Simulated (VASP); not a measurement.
Wanted: the native input for a VASP 6.6.1 run.

| Quantity | Value |
| --- | --- |
| Task | single point |
| Functional | PBEsol |
| Potentials or basis | VASP PAW PBE potentials, release 64 (Al, As) |
| Cutoff | 500 eV |
| k mesh | 8 × 8 × 8 |
| Occupations | gaussian, width 0.01 eV |
| Spin | no spin polarisation |
| Dipole correction | no |
| Further INCAR settings | ALGO = Normal; EDIFF = 1e-06; NBANDS = 11 |

The structure of AlAs lies in POSCAR:

```
AlAs
1.0
    0.0000000000      2.7707294328      2.7707294328
    2.7707294328      0.0000000000      2.7707294328
    2.7707294328      2.7707294328      0.0000000000
Al As
1 1
Direct
    0.0000000000      0.0000000000      0.0000000000
    0.7500000000      0.7500000000      0.7500000000
```

These files were run (other wordings do the same):

INCAR

```
PREC = Accurate
ENCUT = 500
EDIFF = 1E-6
ISMEAR = 0
SIGMA = 0.01
LREAL = F
LASPH = T
NELM = 120
ALGO = Normal
ISIF = 2
LWAVE = F
LCHARG = F
GGA = PS
NBANDS = 11
GGA_COMPAT = F
```

KPOINTS

```
regular mesh
0
Gamma
  8 8 8
```

Potentials or basis: VASP PAW PBE potentials, release 64 (Al, As).

Command:

```bash
$ cat potpaw_PBE.64/Al/POTCAR potpaw_PBE.64/As/POTCAR > POTCAR
$ mpirun -np 1 vasp_std > vasp.out
```

It gave:

- Pressure: 6.4 GPa
- Band gap on the k mesh: 1.20 eV (least direct gap 2.49 eV)

Caveat: the cell stands under pressure; the PAW data sets were made with another functional, which shifts forces and pressure a little.

It took 9.5 s on 1 thread of AMD EPYC 7R13 Processor (Zen 3), on a shared host, peak memory 0.13 GiB.
